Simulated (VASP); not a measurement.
Input of a VASP 6.6.1 run:

File POSCAR:

```
GaCuSe2
1.0
   -2.8041296859      2.8041296859      5.5492792983
    2.8041296859     -2.8041296859      5.5492792983
    2.8041296859      2.8041296859     -5.5492792983
Ga Cu Se
2 2 4
Direct
    0.4963474556      0.5018940963     -0.0025293053
    0.2501925644      0.7545724107      0.5058237881
   -0.0013978184     -0.0039649250     -0.0049107928
    0.7525799969      0.2460413703      0.4981363762
    0.3744219382      0.3720135261      0.4921175746
    0.6303882946      0.1272797875      1.0056141534
    0.8768533123      0.8816687101      0.5097000353
    0.1179496520      0.6230821383     -0.0070934665
```

File INCAR.step1:

```
SYSTEM = GaCuSe2
PREC = Accurate
ENCUT = 520
ISMEAR = -1
SIGMA = 0.02
LREAL = .False.
LASPH = .True.
NELM = 80
NBANDS = 46
GGA = PE
ALGO = Normal
EDIFF = 1E-4
LWAVE = .True.
LCHARG = .False.
```

File INCAR.step2:

```
SYSTEM = GaCuSe2
PREC = Accurate
ENCUT = 520
EDIFF = 1E-6
ISMEAR = -1
SIGMA = 0.02
LREAL = .False.
LASPH = .True.
NELM = 80
ALGO = Normal
ISIF = 2
LWAVE = .False.
LCHARG = .False.
METAGGA = R2SCAN
LMIXTAU = .True.
NBANDS = 46
ISTART = 1
```

Contents of KPOINTS:

```
regular mesh
0
Gamma
  4 4 4
  0 0 0
```

Potentials or basis: VASP PAW PBE potentials, release 64 (Ga_d, Cu, Se).

Run with:

```bash
$ cat potpaw_PBE.64/Ga_d/POTCAR potpaw_PBE.64/Cu/POTCAR potpaw_PBE.64/Se/POTCAR > POTCAR
$ cp INCAR.step1 INCAR
$ mpirun -np 1 vasp_std > vasp.out
$ cp INCAR.step2 INCAR
$ mpirun -np 1 vasp_std > vasp.out
```

(1) What does it give for the largest force?

(2) What does it give for the band gap on the k mesh?

(3) Estimate the pressure.

Results:

(1) 0.279 eV/Å.

(2) 0.53 eV.

(3) 0.0 GPa.

Caveat: the atoms stand as in a frame of molecular dynamics; semilocal functionals underestimate gaps, and a narrow one can read as zero; the PAW data sets were made with another functional, which shifts forces and pressure a little.

Cost: the r2SCAN single point behind this (8 atoms in its input) took 35 min of wall time on one MPI rank of Intel Xeon Platinum 8488C (Sapphire Rapids). The host was shared with other jobs, which can slow a run.
